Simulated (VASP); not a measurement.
# BeSeO4 (Cmmm) in VASP: notebook, part 2 of 2

VASP 6.6.1. Earlier steps stand in the parts before.

### 3 Relaxation of cell and atoms, PBE

This run uses another cell than the first one, of 10.31 Å³/atom.

INCAR

```
PREC     = Accurate       # precision mode
ENCUT    = 600            # plane-wave cutoff, eV
EDIFF    = 1E-7           # SCF threshold, eV
ISMEAR   = 0              # smearing method
SIGMA    = 0.01           # smearing width, eV
LREAL    = False          # projectors in reciprocal space
LASPH    = True           # aspherical terms in the spheres
NELM     = 120            # most SCF steps
ALGO     = Normal         # electronic algorithm
ISIF     = 3              # what is computed and relaxed
LWAVE    = False          # write WAVECAR
LCHARG   = False          # write CHGCAR
GGA      = PE             # functional
IBRION   = 2              # ionic algorithm
NSW      = 80             # ionic steps
EDIFFG   = -0.001         # ionic threshold
GGA_COMPAT= False        
NELMIN   = 4
```

KPOINTS

```
Automatic mesh
0
Gamma
  6 6 12
```

POSCAR

```
BeSeO4
1.0
    2.8752718687     -3.9977086929      0.0000000000
    2.8752718687      3.9977086929      0.0000000000
    0.0000000000      0.0000000000      2.6919705642
Be Se O
1 1 4
Direct
    0.0000000000      0.0000000000      0.0000000000
    0.5000000000      0.5000000000      0.5000000000
    0.6569263806      0.3430736194      0.0000000000
    0.8131609790      0.8131609790      0.5000000000
    0.3430736194      0.6569263806      0.0000000000
    0.1868390210      0.1868390210      0.5000000000
```

Potentials or basis: VASP PAW PBE potentials, release 64 (Be, Se, O).

Launch:

```sh
cat potpaw_PBE.64/Be/POTCAR potpaw_PBE.64/Se/POTCAR potpaw_PBE.64/O/POTCAR > POTCAR
mpirun -np 1 vasp_std > vasp.out
```

OUTCAR:

```text
PREC = Accurate
   ENCUT = 600
   EDIFF = 1E-7
   ISMEAR = 0
   LREAL = False
   LASPH = True
   NELM = 120
   ISIF = 3
   GGA = PE
   IBRION = 2
   NSW = 80
   EDIFFG = -0.001
   NELMIN = 4

 ion  position               nearest neighbor table
   1  0.000  0.000  0.000-   4 1.72   6 1.72   4 1.72   6 1.72
   2  0.500  0.500  0.500-   4 1.80   6 1.80   5 1.84   3 1.84   3 1.84   5 1.84
   3  0.657  0.343  0.000-   2 1.84   2 1.84
   4  0.813  0.813  0.500-   1 1.72   1 1.72   2 1.80
   5  0.343  0.657  0.000-   2 1.84   2 1.84
   6  0.187  0.187  0.500-   1 1.72   1 1.72   2 1.80

  LATTYP: Found a base centered orthorhombic cell.
 ALAT       =     5.7505437374
 B/A-ratio  =     1.3903758933
 C/A-ratio  =     0.4681245265

  Lattice vectors:

 A1 = (   2.8752718687,  -3.9977086929,   0.0000000000)
 A2 = (   2.8752718687,   3.9977086929,   0.0000000000)
 A3 = (   0.0000000000,   0.0000000000,   2.6919705642)

Analysis of symmetry for initial positions (statically):
=====================================================================
 Subroutine PRICEL returns:
 Original cell was already a primitive cell.

[... 186 lines left out ...]
  Total        0.1988139      0.1556240      0.3075114     -0.0000000      0.0000000      0.0000000
  in kB        5.1471520      4.0289968      7.9612536     -0.0000000      0.0000000      0.0000000
  external PRESSURE =       5.7124675 kB  Pullay stress =       0.0000000 kB
[... 101 lines left out ...]
  FREE ENERGIE OF THE ION-ELECTRON SYSTEM (eV)
  ---------------------------------------------------
  free  energy   TOTEN  =       -32.9683619857 eV

  energy  without entropy=      -32.9683619857  energy(sigma->0) =      -32.96836199

[... ionic steps 4 to 18 ...]

--------------------------------------- Ionic step       19  -------------------------------------------

 number of electron      31.9999991 magnetization

------------------------ aborting loop because EDIFF is reached ----------------------------------------
[... 75 lines left out ...]
--------------------------------------- Ionic step       21  -------------------------------------------

 number of electron      31.9999991 magnetization

 Free energy of the ion-electron system (eV)
  ---------------------------------------------------
  ext. energy  EPLUGINS =         0.00000000
  ---------------------------------------------------
  free energy    TOTEN  =       -32.97232278 eV

  energy without entropy =      -32.97232278  energy(sigma->0) =      -32.97232278

 E-fermi :   3.3619     XC(G=0): -10.5204

 val. band max:        3.2579990344   @ k =   0.0000   0.0000   0.0000
 cond. band min:       3.9737618880   @ k =   0.0000   0.0000   0.0000
 fundamental gap:      0.7157628535
 Fermi energy:         3.3619172427

 k-point     1 :       0.0000    0.0000    0.0000
  band No.  band energies     occupation
      1     -19.7758      2.00000
      2     -15.7547      2.00000
      3     -14.9855      2.00000
      4     -14.6312      2.00000
      5      -7.7452      2.00000
      6      -2.9185      2.00000
[... 541 lines left out ...]
     19      10.4013      0.00000
     20      11.7919      0.00000

 [... further k-points ...]
[... 5 lines left out ...]
  --------------------------------------------------------------------------------------
  -------------------------------------------------------------------------------------
  Total       -0.0006503      0.0046417     -0.0023901      0.0000000      0.0000000      0.0000000
  in kB       -0.0174959      0.1248771     -0.0643000      0.0000000      0.0000000      0.0000000
  external PRESSURE =       0.0143604 kB  Pullay stress =       0.0000000 kB
[... 21 lines left out ...]
  FREE ENERGIE OF THE ION-ELECTRON SYSTEM (eV)
  ---------------------------------------------------
  free  energy   TOTEN  =       -32.9723227788 eV

  energy  without entropy=      -32.9723227788  energy(sigma->0) =      -32.97232278

 reached required accuracy - stopping structural energy minimisation
```

Wall time 29 min (1 thread of Oxide Virtual Turin-like, shared host); peak memory 0.26 GiB.

What came out:

| Item | Value |
| --- | --- |
| Free energy | -32.9723 eV |
| Relaxed volume | 9.93 Å³/atom |
| Relaxed cell | a = 4.789 Å, b = 4.789 Å, c = 2.704 Å, α = 90.00°, β = 90.00°, γ = 106.17° |
| Space group after relaxing (to 0.1 Å) | Cmmm (No. 65) |
| Energy gained by relaxing | 0.8 meV/atom |
| Ionic steps | 21 |
| Pressure after relaxing | 0.0 GPa |
| Band gap on the k mesh | 0.72 eV |

Step by step:
```
step  energy change (eV)  largest force (eV/Å)  pressure (GPa)  volume (Å³)
   1              0.0000                0.1284            0.57        61.89
   2             -0.0001                0.0897           -0.81        62.22
   3             -0.0009                0.0156           -0.14        62.05
   4             -0.0011                0.0197           -0.10        61.99
   5             -0.0013                0.0527            0.04        61.80
   6             -0.0011                0.1418            0.32        61.42
   7             -0.0014                0.0796            0.12        61.69
   8             -0.0014                0.0790            0.12        61.67
   9             -0.0016                0.0763            0.11        61.63
  10             -0.0018                0.0714            0.10        61.55
  11             -0.0022                0.0619            0.08        61.38
  12             -0.0030                0.0436            0.04        61.04
  13             -0.0041                0.0175            0.00        60.36
  14             -0.0039                0.0421            0.07        58.99
  15             -0.0044                0.0239            0.03        59.75
  16             -0.0047                0.0343           -0.10        59.48
  17             -0.0049                0.0159           -0.05        59.58
  18             -0.0049                0.0164           -0.05        59.58
  19             -0.0049                0.0115            0.04        59.54
  20             -0.0049                0.0012            0.00        59.55
  21             -0.0049                0.0005            0.00        59.55
```

Final structure:
```yaml
crystal:
  lattice:
    - [2.87626, -3.82870, 0.00000]
    - [2.87626, 3.82870, 0.00000]
    - [0.00000, 0.00000, 2.70395]
  atoms:
    - { symbol: Be, position: [0.00000, 0.00000, 0.00000] }
    - { symbol: Se, position: [0.50000, 0.50000, 0.50000] }
    - { symbol: O, position: [0.66417, 0.33583, 0.00000] }
    - { symbol: O, position: [0.81308, 0.81308, 0.50000] }
    - { symbol: O, position: [0.33583, 0.66417, 0.00000] }
    - { symbol: O, position: [0.18692, 0.18692, 0.50000] }
```

Levels at points of the mesh, in eV from the valence-band top:
| k point | band 14 | band 15 | band 16 | band 17 | band 18 | band 19 |
| --- | --- | --- | --- | --- | --- | --- |
| (0.00, 0.00, 0.00) | -1.07 | -0.99 | 0.00 | 0.72 | 4.00 | 7.17 |
| (0.50, 0.00, 0.00) | -1.27 | -0.98 | -0.79 | 2.45 | 4.67 | 7.48 |
| (0.50, 0.50, 0.00) | -1.82 | -1.08 | -0.36 | 1.35 | 4.72 | 7.38 |
| (0.00, 0.00, 0.50) | -1.76 | -1.41 | -1.33 | 1.76 | 7.56 | 8.41 |
| (0.50, 0.00, 0.50) | -1.72 | -1.63 | -0.72 | 3.08 | 6.52 | 6.90 |
| (0.50, 0.50, 0.50) | -1.47 | -1.37 | -1.09 | 1.71 | 6.61 | 7.97 |

A k mesh can miss the band edges.
